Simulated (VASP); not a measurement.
# Y12C in VASP: further runs

The runs below take Y12C through single point, with PBE.

Everything below comes from runs of VASP 6.6.1. Logs are shortened: lines on timing, memory, paths and dates and some standing lists are left out, and cuts for length are marked.

**1. The cell of the first run**

The cell holds a slab with vacuum, 13 atoms: a = 7.300 Å, b = 7.300 Å, c = 17.734 Å, α = 90.00°, β = 90.00°, γ = 60.00°.

**2. Single point, PBE**

INCAR reads:

```
PREC = Accurate
ENCUT = 520
EDIFF = 1E-6
ISMEAR = -1
SIGMA = 0.05
LREAL = F
LASPH = T
NELM = 60
ALGO = Normal
ISIF = 2
LWAVE = F
LCHARG = F
GGA = PE
NBANDS = 80
```

KPOINTS reads:

```
Automatic mesh
0
Gamma
  3 3 1
```

POSCAR reads:

```
Y12C
1.0
    7.2999997416      0.0000000000      0.0000000000
    3.6499998708      6.3219852238      0.0000000000
    0.0000000000      0.0000000000     17.7341500000
Y C
12 1
Direct
   -0.0000000067     -0.0000000067      0.0563883800
    0.5000000133     -0.0000000067      0.0563883800
   -0.0000000067      0.5000000133      0.0563883800
    0.5000000000      0.5000000000      0.0563883800
   -0.1620932834      0.3310466417      0.2108504440
    0.3310466417      0.3310466417      0.2108504440
   -0.1666666667      0.8333333333      0.2174060407
    0.3310466417      0.8379067166      0.2108504440
    0.0030190160      0.0030190160      0.3817326674
    0.4939619681      0.0030190160      0.3817326674
    0.0030190160      0.4939619681      0.3817326674
    0.5000000000      0.5000000000      0.3635073926
   -0.1666666667      0.8333333333      0.3489260078
```

Potentials or basis: VASP PAW PBE potentials, release 64 (Y_sv, C).

Started as:

```
$ cat potpaw_PBE.64/Y_sv/POTCAR potpaw_PBE.64/C/POTCAR > POTCAR
$ mpirun -np 1 vasp_std > vasp.out
```

OUTCAR:

```text
PREC = Accurate
   ENCUT = 520
   EDIFF = 1E-6
   ISMEAR = -1
   LREAL = F
   LASPH = T
   NELM = 60
   ISIF = 2
   GGA = PE

 ion  position               nearest neighbor table
   1  1.000  1.000  0.056-   5 3.45   8 3.45   7 3.55   3 3.65   2 3.65   4 3.65   4 3.65   3 3.65
                             2 3.65
   2  0.500  1.000  0.056-   8 3.45   6 3.45   7 3.55   3 3.65   1 3.65   4 3.65   4 3.65   3 3.65
                             1 3.65
   3  1.000  0.500  0.056-   5 3.45   6 3.45   7 3.55   2 3.65   1 3.65   4 3.65   4 3.65   2 3.65
                             1 3.65
   4  0.500  0.500  0.056-   8 3.47   6 3.47   5 3.47   2 3.65   3 3.65   1 3.65   1 3.65   2 3.65
                             3 3.65
   5  0.838  0.331  0.211-   3 3.45   1 3.45  12 3.45   4 3.47   8 3.60   6 3.60   7 3.65   7 3.65
                             9 3.67  11 3.67   8 3.70   6 3.70
   6  0.331  0.331  0.211-   2 3.45   3 3.45  12 3.45   4 3.47   8 3.60   5 3.60   7 3.65   7 3.65
                            10 3.67  11 3.67   8 3.70   5 3.70
   7  0.833  0.833  0.217-  13 2.33   3 3.55   2 3.55   1 3.55  11 3.62  10 3.62   9 3.62   5 3.65
                             8 3.65   6 3.65   6 3.65   5 3.65   8 3.65
   8  0.331  0.838  0.211-   2 3.45   1 3.45  12 3.45   4 3.47   6 3.60   5 3.60   7 3.65   7 3.65
                             9 3.67  10 3.67   5 3.70   6 3.70
   9  0.003  0.003  0.382-  13 2.22  11 3.58  10 3.58   7 3.62  12 3.66  12 3.66   5 3.67   8 3.67
                            11 3.72  10 3.72
  10  0.494  0.003  0.382-  13 2.22  11 3.58   9 3.58   7 3.62  12 3.66  12 3.66   6 3.67   8 3.67
                            11 3.72   9 3.72
  11  0.003  0.494  0.382-  13 2.22  10 3.58   9 3.58   7 3.62  12 3.66  12 3.66   6 3.67   5 3.67
                            10 3.72   9 3.72
  12  0.500  0.500  0.364-   8 3.45   6 3.45   5 3.45  10 3.66  11 3.66   9 3.66   9 3.66  10 3.66
                            11 3.66
  13  0.833  0.833  0.349-  11 2.22  10 2.22   9 2.22   7 2.33

  LATTYP: Found a hexagonal cell.
 ALAT       =     7.2999997416
 C/A-ratio  =     2.4293357024

  Lattice vectors:

 A1 = (  -3.6499998708,  -6.3219852238,   0.0000000000)
 A2 = (   7.2999997416,   0.0000000000,   0.0000000000)
 A3 = (   0.0000000000,   0.0000000000,  17.7341500000)

Analysis of symmetry for initial positions (statically):
=====================================================================
 Subroutine PRICEL returns:
 Original cell was already a primitive cell.

 Routine SETGRP: Setting up the symmetry group for a
 hexagonal supercell.

[... 133 lines left out ...]
   EMIN   =  10.00;   EMAX   =-10.00  energy-range for DOS
   EFERMI =   0.00;   METHOD = LEGACY
   ISMEAR =    -1;   SIGMA  =   0.05  broadening in eV -4-tet -1-fermi 0-gaus
   EFERMI_NEDOS =   21; number of points for ismear=-14 and -15
   IALGO  =     38    algorithm
   IMIX   =      4    mixing-type and parameters
     AMIX     =   0.40;   BMIX     =  1.00
     AMIX_MAG =   1.60;   BMIX_MAG =  1.00
  volume/ion in A,a.u.               =      62.96       424.85
  Fermi-wavevector in a.u.,A,eV,Ry     =   0.900034  1.700818 11.021551  0.810061
  Thomas-Fermi vector in A             =   2.022942
   LORBIT       =      0    0 simple, 1 ext, 2 COOP (PROOUT), +10 PAW based schemes
   GGA     = PE    functional components
   LHFCALC =     F    Hartree Fock is set to
   AEXX    =    0.0000 exact exchange contribution
   IVDW    =     0    specifies the selected vdW correction
   LEPSILON=     F    determine dielectric tensor
   LRPA    =     F    only Hartree local field effects (RPA)
 non-spin polarized calculation
  energy-cutoff  :      520.00
  volume of cell :      818.44
 maximum number of plane-waves:     22103
 NGX is ok and might be reduce to    54

 number of electron     136.0000000 magnetization

 Free energy of the ion-electron system (eV)
  ---------------------------------------------------
  ext. energy  EPLUGINS =         0.00000000
  ---------------------------------------------------
  free energy    TOTEN  =       -80.49387567 eV

  energy without entropy =      -80.25282098  energy(sigma->0) =      -80.37334833

 E-fermi :  -0.0021     XC(G=0):  -5.6092

 val. band max:       -0.0037433271   @ k =   0.0000   0.0000   0.0000
 cond. band min:       0.0077205257   @ k =  -0.3333   0.3333   0.0000
 fundamental gap:      0.0114638527
 Fermi energy:        -0.0021314816

 k-point     1 :       0.0000    0.0000    0.0000
  band No.  band energies     occupation
      1     -43.0879      2.00000
      2     -43.0575      2.00000
      3     -43.0555      2.00000
      4     -43.0440      2.00000
      5     -43.0440      2.00000
      6     -42.7592      2.00000
[... 238 lines left out ...]
     79       0.8007      0.00000
     80       0.8880      0.00000

------------------------ aborting loop because EDIFF is reached ----------------------------------------

  FORCE on cell =-STRESS in cart. coord.  units (eV):
  Direction    XX          YY          ZZ          XY          YZ          ZX
  --------------------------------------------------------------------------------------
  -------------------------------------------------------------------------------------
  Total       -0.4428567     -0.4428567     -0.2047675      0.0000000      0.0000000      0.0000000
  in kB       -0.8669362     -0.8669362     -0.4008528      0.0000000      0.0000000      0.0000000
  external PRESSURE =      -0.7115751 kB  Pullay stress =       0.0000000 kB

 VOLUME and BASIS-vectors are now :
 -----------------------------------------------------------------------------
  energy-cutoff  :      520.00
  volume of cell :      818.44
      direct lattice vectors                 reciprocal lattice vectors
     7.299999742  0.000000000  0.000000000     0.136986306 -0.079089081  0.000000000
     3.649999871  6.321985224  0.000000000     0.000000000  0.158178162  0.000000000
     0.000000000  0.000000000 17.734150000     0.000000000  0.000000000  0.056388381

 POSITION                                       TOTAL-FORCE (eV/Angst)
 -----------------------------------------------------------------------------------
     10.95000      6.32199      1.00000         0.111583      0.064423     -0.044612
      7.30000      6.32199      1.00000        -0.111583      0.064423     -0.044612
      9.12500      3.16099      1.00000         0.000000     -0.128845     -0.044612
      5.47500      3.16099      1.00000        -0.000000      0.000000      0.164990
      7.32504      2.09287      3.73925        -0.002091      0.001207     -0.001356
      3.62496      2.09287      3.73925         0.002091      0.001207     -0.001356
      9.12500      5.26832      3.85551        -0.000000      0.000000     -0.004625
      5.47500      5.29723      3.73925         0.000000     -0.002414     -0.001356
      0.03306      0.01909      6.76970        -0.000088     -0.000051     -0.004013
      3.61694      0.01909      6.76970         0.000088     -0.000051     -0.004013
      1.82500      3.12282      6.76970         0.000000      0.000102     -0.004013
      5.47500      3.16099      6.44649        -0.000000      0.000000     -0.006814
      9.12500      5.26832      6.18791        -0.000000      0.000000     -0.003607
 -----------------------------------------------------------------------------------
    total drift:                               -0.000003     -0.000002      0.000269

  FREE ENERGIE OF THE ION-ELECTRON SYSTEM (eV)
  ---------------------------------------------------
  free  energy   TOTEN  =       -80.4938756734 eV

  energy  without entropy=      -80.2528209788  energy(sigma->0) =      -80.37334833
```

OSZICAR:

```text
N       E                     dE             d eps       ncg     rms          rms(c)
DAV:   1     0.883103098870E+03    0.88310E+03   -0.64836E+04   544   0.147E+03
DAV:   2     0.256418321682E+02   -0.85746E+03   -0.84033E+03   536   0.387E+02
DAV:   3    -0.770165041678E+02   -0.10266E+03   -0.10006E+03   736   0.753E+01
[... 18 lines left out ...]
DAV:  22    -0.804936764871E+02   -0.24892E-03   -0.96744E-05   528   0.240E-02    0.291E-02
DAV:  23    -0.804938113744E+02   -0.13489E-03   -0.51455E-05   400   0.157E-02    0.202E-02
DAV:  24    -0.804938646381E+02   -0.53264E-04   -0.41940E-05   400   0.134E-02    0.749E-03
DAV:  25    -0.804938750323E+02   -0.10394E-04   -0.14621E-05   384   0.103E-02    0.552E-03
DAV:  26    -0.804938756734E+02   -0.64116E-06   -0.22247E-06   392   0.291E-03
   1 F= -.80493876E+02 E0= -.80373348E+02  d E =-.241055E+00
```

stdout:

```text
POSCAR found type information on POSCAR Y C
 POSCAR found :  2 types and      13 ions
 scaLAPACK will be used
 LDA part: xc-table for (Slater+PW92), standard interpolation
 POSCAR, INCAR and KPOINTS ok, starting setup
 FFT: planning ... GRIDC
 FFT: planning ... GRID_SOFT
 FFT: planning ... GRID
 WAVECAR not read
 entering main loop
```

It took 13 min on 1 thread of Intel Xeon Platinum 8259CL at 2.50GHz (Skylake/Cascade Lake), shared host; peak memory 0.85 GiB.

Results:

```yaml
Free_energy: -80.4939 eV
Largest_force: 0.165 eV/Å
Band_gap_on_the_k_mesh: 0.01 eV
```

Forces in eV/Å, atoms in the order of the input:
```
Y    0.112  0.064 -0.045
Y   -0.112  0.064 -0.045
Y    0.000 -0.129 -0.045
Y    0.000  0.000  0.165
Y   -0.002  0.001 -0.001
Y    0.002  0.001 -0.001
Y    0.000  0.000 -0.005
Y    0.000 -0.002 -0.001
Y    0.000  0.000 -0.004
Y    0.000  0.000 -0.004
Y    0.000  0.000 -0.004
Y    0.000  0.000 -0.007
C    0.000  0.000 -0.004
```

Caveat: the smearing spreads over this small gap; there is no dipole correction, which matters where the two faces differ.

**3. Single point, PBE**

INCAR reads:

```
SYSTEM = Y12C
PREC     = Accurate       ! precision mode
ENCUT    = 520            ! plane-wave cutoff, eV
EDIFF    = 1E-6           ! SCF threshold, eV
ISMEAR   = -1             ! smearing method
SIGMA    = 0.05           ! smearing width, eV
LREAL    = .False.        ! projectors in reciprocal space
LASPH    = .True.         ! aspherical terms in the spheres
NELM     = 100            ! most SCF steps
ALGO     = Normal         ! electronic algorithm
ISIF     = 2              ! what is computed and relaxed
LWAVE    = .False.        ! write WAVECAR
LCHARG   = .True.         ! write CHGCAR
GGA      = PE             ! functional
LELF     = .True.         ! ELF
LVHAR    = .True.       
NBANDS   = 80             ! bands
```

KPOINTS reads:

```
regular mesh
0
Gamma
  3 3 1
  0 0 0
```

POSCAR reads:

```
Y12C
1.0
    7.3000000000      0.0000000000      0.0000000000
    3.6500000000      6.3219850000      0.0000000000
    0.0000000000      0.0000000000     17.7341500000
Y C
12 1
Direct
    0.0000000000      0.0000000000      0.0563883806
    0.5000000000      0.0000000000      0.0563883806
   -0.0000000395      0.5000000791      0.0563883806
    0.4999999605      0.5000000791      0.0563883806
   -0.1620933285      0.3310466570      0.2108504214
    0.3310466715      0.3310466570      0.2108504214
   -0.1666666798      0.8333333597      0.2174060217
    0.3310466175      0.8379067650      0.2108504214
    0.0030189989      0.0030189885      0.3817326458
    0.4939620126      0.0030189885      0.3817326458
    0.0030190280      0.4939619439      0.3817326458
    0.4999999605      0.5000000791      0.3635074137
   -0.1666666798      0.8333333597      0.3489259987
```

Potentials or basis: VASP PAW PBE potentials, release 64 (Y_sv, C).

Started as:

```
$ cat potpaw_PBE.64/Y_sv/POTCAR potpaw_PBE.64/C/POTCAR > POTCAR
$ mpirun -np 1 vasp_std > vasp.out
```

Wall time 13 min (1 thread of Intel Xeon Platinum 8259CL at 2.50GHz (Skylake/Cascade Lake), shared host); peak memory 0.85 GiB.

The run converged. Its results:

```yaml
Free_energy: -80.4939 eV
Largest_force: 0.165 eV/Å
Band_gap_on_the_k_mesh: 0.01 eV
```

Forces on the atoms (eV/Å):
```
Y    0.112  0.064 -0.045
Y   -0.112  0.064 -0.045
Y    0.000 -0.129 -0.045
Y    0.000  0.000  0.165
Y   -0.002  0.001 -0.001
Y    0.002  0.001 -0.001
Y    0.000  0.000 -0.005
Y    0.000 -0.002 -0.001
Y    0.000  0.000 -0.004
Y    0.000  0.000 -0.004
Y    0.000  0.000 -0.004
Y    0.000  0.000 -0.007
C    0.000  0.000 -0.004
```

Levels at points of the mesh, in eV from the valence-band top:
| k point | band 64 | band 65 | band 66 | band 67 | band 68 | band 69 | band 70 | band 71 | band 72 | band 73 |
| --- | --- | --- | --- | --- | --- | --- | --- | --- | --- | --- |
| (0.00, 0.00, 0.00) | -0.38 | -0.36 | -0.36 | -0.22 | -0.01 | 0.05 | 0.05 | 0.17 | 0.54 | 0.54 |

Caveat: the smearing spreads over this small gap; there is no dipole correction, which matters where the two faces differ.

**4. Single point, PBE**

INCAR reads:

```
PREC     = Accurate       # precision mode
ENCUT    = 520            # plane-wave cutoff, eV
EDIFF    = 1E-6           # SCF threshold, eV
ISMEAR   = -1             # smearing method
SIGMA    = 0.05           # smearing width, eV
LREAL    = F              # projectors in reciprocal space
LASPH    = T              # aspherical terms in the spheres
NELM     = 60             # most SCF steps
ALGO     = Normal         # electronic algorithm
ISIF     = 2              # what is computed and relaxed
LWAVE    = F              # write WAVECAR
LCHARG   = F              # write CHGCAR
GGA      = PE             # functional
NBANDS   = 80             # bands
```

KPOINTS reads:

```
Automatic mesh
0
Gamma
  3 3 1
```

POSCAR reads:

```
Y12C
1.0
    7.3000000000      0.0000000000      0.0000000000
    3.6500000000      6.3219850000      0.0000000000
    0.0000000000      0.0000000000     17.7341500000
Y C
12 1
Direct
    0.0000000000      0.0000000000      0.0563884000
    0.5000000000      0.0000000000      0.0563884000
    0.0000000000      0.5000000000      0.0563884000
    0.5000000000      0.5000000000      0.0563884000
   -0.1672328880      0.3337960319      0.2156657574
    0.3289267615      0.3415973502      0.2173928469
   -0.1592850076      0.8297636174      0.2173266437
    0.3289585567      0.8297495319      0.2173700408
    0.0115473287     -0.0239598068      0.3728636056
    0.4993195872      0.0005971928      0.3754346130
    0.0115625130      0.5130592527      0.3729216577
    0.4744885172      0.5130696865      0.3729477484
    0.1659990340      0.6672053794      0.2999413873
```

Started as:

```
$ cat potpaw_PBE.64/Y_sv/POTCAR potpaw_PBE.64/C/POTCAR > POTCAR
$ mpirun -np 1 vasp_std > vasp.out
```

Wall time 44 min (1 thread of Intel Xeon 8259CL, shared host); peak memory 0.93 GiB.

It converged, with:

```
Free energy            : -81.4668 eV
Largest force          : 0.073 eV/Å
Band gap on the k mesh : zero (bands 68 and 69 overlap by 0.09 eV)
```

Forces in eV/Å, atoms in the order of the input:
```
Y   -0.001 -0.006 -0.011
Y   -0.001  0.001  0.073
Y    0.005  0.005 -0.011
Y   -0.008  0.005 -0.010
Y    0.002 -0.002 -0.003
Y    0.000  0.013 -0.010
Y    0.011 -0.006 -0.010
Y   -0.011 -0.006 -0.011
Y    0.001  0.005 -0.005
Y    0.000  0.000  0.010
Y   -0.007 -0.006 -0.004
Y    0.009 -0.006 -0.003
C    0.001  0.001 -0.005
```

Levels at points of the mesh, in eV from the Fermi level:
```csv
k point,band 66,band 67,band 68,band 69,band 70,band 71
"(0.00, 0.00, 0.00)",-0.21,-0.16,-0.12,-0.12,0.16,0.29
```

Caveat: there is no dipole correction, which matters where the two faces differ.

**5. Single point, PBE**

INCAR reads:

```
PREC = Accurate
ENCUT = 520
EDIFF = 1E-6
ISMEAR = -1
SIGMA = 0.05
LREAL = F
LASPH = T
NELM = 60
ALGO = Normal
ISIF = 2
LWAVE = F
LCHARG = F
GGA = PE
NBANDS = 80
```

KPOINTS reads:

```
regular mesh
0
Gamma
  3 3 1
```

POSCAR reads:

```
Y12C
1.0
    7.3000000000      0.0000000000      0.0000000000
    3.6500000000      6.3219850000      0.0000000000
    0.0000000000      0.0000000000     17.7341500000
Y C
12 1
Direct
    0.0000000000      0.0000000000      0.0563883806
    0.5000000000      0.0000000000      0.0563883806
    0.0000000395      0.4999999209      0.0563883806
    0.5000000395      0.4999999209      0.0563883806
   -0.1672329074      0.3337959517      0.2156657635
    0.3289268300      0.3415972989      0.2173928268
   -0.1592849481      0.8297635948      0.2173266269
    0.3289585292      0.8297495170      0.2173700459
    0.0115473371     -0.0239598797      0.3728635993
    0.4993196579      0.0005971226      0.3754346275
    0.0115625575      0.5130592686      0.3729216794
    0.4744885705      0.5130697083      0.3729477308
    0.1659991228      0.6672053161      0.2999414125
```

Started as:

```
$ cat potpaw_PBE.64/Y_sv/POTCAR potpaw_PBE.64/C/POTCAR > POTCAR
$ mpirun -np 1 vasp_std > vasp.out
```

It took 39 min on 1 thread of Intel Xeon 8259CL, shared host; peak memory 0.93 GiB.

It converged, with:

```
Free energy            : -81.4668 eV
Largest force          : 0.073 eV/Å
Band gap on the k mesh : zero (bands 68 and 69 overlap by 0.09 eV)
```

Forces on the atoms (eV/Å):
```
Y   -0.001 -0.006 -0.011
Y   -0.001  0.001  0.073
Y    0.005  0.005 -0.011
Y   -0.008  0.005 -0.010
Y    0.002 -0.002 -0.003
Y    0.000  0.013 -0.010
Y    0.011 -0.006 -0.010
Y   -0.011 -0.006 -0.011
Y    0.001  0.005 -0.005
Y    0.000  0.000  0.010
Y   -0.007 -0.006 -0.004
Y    0.009 -0.006 -0.003
C    0.001  0.001 -0.005
```

Levels at points of the mesh, in eV from the Fermi level:
```tsv
k point	band 66	band 67	band 68	band 69	band 70	band 71
(0.00, 0.00, 0.00)	-0.21	-0.16	-0.12	-0.12	0.16	0.29
```

Caveat: there is no dipole correction, which matters where the two faces differ.

The gap in the log of VASP goes by the Fermi energy; the results here count the filled bands.